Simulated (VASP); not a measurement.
Here is a VASP 6.6.1 calculation.

Contents of INCAR:

```
PREC = Accurate ; ENCUT = 520
EDIFF = 1E-6 ; ISMEAR = 0
SIGMA = 0.05 ; LREAL = False
LASPH = True ; NELM = 150
ALGO = Normal ; ISIF = 2
LWAVE = False ; LCHARG = False
ISPIN = 2 ; MAGMOM = 6 6 0 0 0 0
LORBIT = 11 ; LMAXMIX = 6
LDAU = True ; LDAUTYPE = 1
LDAUL = 3 -1 ; LDAUU = 6 0
LDAUJ = 0.9 0 ; LDAUPRINT = 1
GGA = PE ; NBANDS = 43
```

File KPOINTS:

```
Automatic mesh
0
Gamma
  5 5 3
```

Contents of POSCAR:

```
CmSe2
1.0
    4.3024139615      0.0000000000      0.0000000000
    0.0000000000      4.3024139615      0.0000000000
    0.0000000000      0.0000000000      7.5852290926
Cm Se
2 4
Direct
    0.5000000000      0.0000000000      0.2058000000
    0.0000000000      0.5000000000      0.7942000000
    0.5000000000      0.0000000000      0.6497000000
    0.0000000000      0.5000000000      0.3503000000
    0.0000000000      0.0000000000      0.0000000000
    0.5000000000      0.5000000000      0.0000000000
```

Potentials or basis: VASP PAW PBE potentials, release 64 (Cm, Se).

The run is started by

```console
$ cat potpaw_PBE.64/Cm/POTCAR potpaw_PBE.64/Se/POTCAR > POTCAR
$ mpirun -np 1 vasp_std > vasp.out
```

Q: What does it give for the largest force?

A: 5.576 eV/Å.

Q: Predict the site moments.

A: Cm +6.89; Se -0.13, -0.11 (each value once) μB.

Q: What does it give for the net moment?

A: 13.47 μB per cell.

Q: What does it give for the pressure?

A: 15.2 GPa.

Eigenvalues of the final occupation matrices:
| site | spin | trace | eigenvalues |
| --- | --- | --- | --- |
| site 1 f | 1 | 6.96 | 0.99 0.99 0.99 0.99 0.99 1.00 1.00 |
| site 1 f | 2 | 0.13 | 0.01 0.01 0.01 0.02 0.02 0.02 0.04 |
| site 2 f | 1 | 6.96 | 0.99 0.99 0.99 0.99 0.99 1.00 1.00 |
| site 2 f | 2 | 0.13 | 0.01 0.01 0.01 0.02 0.02 0.02 0.04 |

Caveat: the magnetic or orbital state may not be the lowest; the cell stands under pressure; spin-orbit coupling is left out, which moves the levels of the heavy elements; forces of over 1 eV/Å act on the atoms, so gaps and moduli don't describe the material at rest.

Cost: the PBE+U single point behind this (6 atoms in its input) took 7.3 min of wall time on one MPI rank of Intel Xeon Platinum 8259CL (Skylake/Cascade Lake). The host was shared with other jobs.
